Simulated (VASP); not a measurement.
CdF2:

```
CELL_PARAMETERS angstrom
0.00000 2.70000 2.70000
2.70000 0.00000 2.70000
2.70000 2.70000 0.00000
ATOMIC_POSITIONS crystal
Cd 0.00000 0.00000 0.00000
F 0.25000 0.25000 0.25000
F 0.75000 0.75000 0.75000
```

* Program: VASP 6.6.1
* Task: relaxation of cell and atoms
* Functional: LDA
* Potentials or basis: VASP PAW LDA potentials, release 64 (Cd, F)
* Cutoff: 600 eV
* k mesh: 8 × 8 × 8
* Occupations: gaussian, width 0.02 eV
* Spin: no spin polarisation

At the start: pressure -5.6 GPa; volume 13.12 Å³/atom.

How do energy, volume and symmetry change on relaxing?

Over 3 steps the energy falls by 11.7 meV/atom and the volume is 12.48 Å³/atom (-4.9 %); space group Fm-3m (No. 225, to 0.1 Å) before and after.

Step by step:
```
step  energy change (eV)  largest force (eV/Å)  pressure (GPa)  volume (Å³)
   1              0.0000                0.0000           -5.61        39.37
   2             -0.0305                0.0000            2.33        36.81
   3             -0.0351                0.0000            0.01        37.45
```

Final structure:
```yaml
crystal:
  lattice:
    - [0.00000, 2.65556, 2.65556]
    - [2.65556, 0.00000, 2.65556]
    - [2.65556, 2.65556, 0.00000]
  atoms:
    - { symbol: Cd, position: [0.00000, 0.00000, 0.00000] }
    - { symbol: F, position: [0.25000, 0.25000, 0.25000] }
    - { symbol: F, position: [0.75000, 0.75000, 0.75000] }
```

Time and hardware: the LDA cell relaxation behind this (3 atoms in its input) took 81 s of wall time on one MPI rank of Intel Xeon 8259CL. Command: `mpirun -np 1 vasp_std > vasp.out`. The host was shared with other jobs.
